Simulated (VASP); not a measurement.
Runs of VASP 6.6.1 on SbAu. The structure is that of space group F-43m (No. 216), or close to it. The cells are those of the table. 

```csv
level,cell,k mesh,cutoff (eV),gap on the mesh (eV),pressure (GPa)
PBE,"a = 4.213 Å, angles 60.0°, 2 atoms",6 × 6 × 6,500,none,10.2
r2SCAN,"a = 4.344 Å, angles 60.0°, 2 atoms",10 × 10 × 10,550,none,-0.2
PBE,"a = 4.393 Å, angles 60.0°, 2 atoms",6 × 6 × 6,500,none,-0.1
r2SCAN,"a = 4.393 Å, angles 60.0°, 2 atoms",10 × 10 × 10,550,none,(b)
PBE,"a = 4.375 Å, angles 60.0°, 2 atoms",6 × 6 × 6,500,none,(a)
```

Alike in all rows: task single point; potentials or basis VASP PAW PBE potentials, release 64 (Au, Sb); no spin polarisation; smearing gaussian 0.05 eV.

Task: Estimate the missing entries.

Result: (a) 0.5; (b) -2.3.

Caveats: spin-orbit coupling is left out, which moves the levels of the heavy elements; the PAW data sets were made with another functional, which shifts forces and pressure a little (at least some runs); the cell stands under pressure (at least some runs).

A k mesh can miss the band edges, and the runs leave out spin-orbit coupling on Au, Sb.

A gap of «none» marks levels without a gap at the run's occupations.

Wall-clock times with 2 atoms in the input: PBE single point (3 runs), 11 to 24 s each; r2SCAN single point (2 runs), 1.8 to 2.1 min each. They ran on one MPI rank of Intel Xeon (Emerald Rapids) or Intel Xeon 8481C. Launch command: `mpirun -np 1 vasp_std > vasp.out`. This isn't a like-for-like benchmark. The hosts were shared with other jobs.
